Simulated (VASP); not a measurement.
# Cd2TeO: single point with r2SCAN

Crystal: Cd2TeO.

```xyz
4
Lattice="2.0068 1.1586 6.9866 -2.0068 1.1586 6.9866 0.0000 -2.3172 6.9866" Properties=species:S:1:pos:R:3 pbc="T T T"
O     0.0000    0.0000   -0.0235
Te    0.0000    0.0000   10.6170
Cd    0.0000    0.0000   13.4768
Cd    0.0000    0.0000    2.1294
```

| Quantity | Value |
| --- | --- |
| Program | VASP 6.6.1 |
| Task | single point |
| Functional | r2SCAN |
| Potentials or basis | VASP PAW PBE potentials, release 64 (O, Te, Cd) |
| Cutoff | 660 eV |
| k mesh | 6 × 6 × 6 |
| Occupations | fermi-dirac, width 0.02 eV |
| Spin | no spin polarisation |

| Item | Value |
| --- | --- |
| Pressure | 0.4 GPa |
| Largest force | 0.103 eV/Å |
| Band gap on the k mesh | zero (bands 18 and 19 overlap by 0.39 eV) |

Forces on the atoms (eV/Å):
```
O    0.000  0.000 -0.093
Te   0.000  0.000  0.010
Cd   0.000  0.000 -0.020
Cd   0.000  0.000  0.103
```

Stress tensor (GPa, compression positive):
```
0.28 0.00 0.00
0.00 0.28 0.00
0.00 0.00 0.54
```

Levels at points of the mesh, in eV from the Fermi level:
```tsv
k point	band 16	band 17	band 18	band 19	band 20	band 21
(0.00, 0.00, 0.00)	-2.02	-1.39	0.34	0.34	4.24	6.08
(0.50, 0.00, 0.00)	-3.20	-2.93	-0.95	2.08	3.02	3.48
(0.50, 0.50, 0.00)	-3.20	-1.87	-0.85	1.14	2.81	3.56
(0.50, 0.50, 0.50)	-2.51	0.31	0.31	0.43	2.47	4.94
```

Run time: 9.2 min on 1 thread of Intel(R) Xeon(R) 6975P-C (Granite Rapids) (shared host), peak memory 0.71 GiB.

Caveat: semilocal functionals underestimate gaps, so a narrow gap can read as zero; the PAW data sets were made with another functional, which shifts forces and pressure a little; spin-orbit coupling is left out, which moves the levels of the heavy elements.
